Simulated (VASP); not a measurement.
**RuICl: single point with r2SCAN**

System: RuICl, a slab with vacuum.

```
Ru Cl I
1.0
     3.69625    0.00000    0.00000
    -1.84813    3.20105    0.00000
     0.00000    0.00000   30.70228
Ru Cl I
1 1 1
Cartesian
  0.0000 2.1340 8.8634
  1.8481 1.0670 10.6236
  1.8481 1.0670 7.5130
```

```yaml
Program: VASP 6.6.1
Task: single point
Functional: r2SCAN
Potentials_or_basis: VASP PAW PBE potentials, release 64 (Ru_pv, Cl, I)
Cutoff: 520 eV
k_mesh: 12 × 12 × 1
Occupations: fermi-dirac, width 0.02 eV
Spin: no spin polarisation
```

* Largest force: 0.034 eV/Å
* Band gap on the k mesh: 0.86 eV (least direct gap 0.99 eV)

Forces on the atoms (eV/Å):
```
Ru   0.000  0.000 -0.034
Cl   0.000  0.000 -0.001
I    0.000  0.000  0.034
```

Levels at points of the mesh, in eV from the valence-band top:
| k point | band 10 | band 11 | band 12 | band 13 | band 14 | band 15 | band 16 | band 17 | band 18 | band 19 |
| --- | --- | --- | --- | --- | --- | --- | --- | --- | --- | --- |
| (0.00, 0.00, 0.00) | -2.78 | -2.53 | -1.00 | -0.49 | -0.49 | 1.54 | 1.54 | 3.38 | 3.95 | 4.37 |
| (0.50, 0.00, 0.00) | -2.81 | -2.71 | -1.70 | -0.57 | -0.52 | 0.98 | 1.44 | 3.98 | 5.51 | 7.07 |

It took 12 min on 1 thread of Intel(R) Xeon(R) 6975P-C (Granite Rapids) (shared host), peak memory 0.56 GiB.

Caveat: the PAW data sets were made with another functional, which shifts forces and pressure a little; spin-orbit coupling is left out, which moves the levels of the heavy elements.
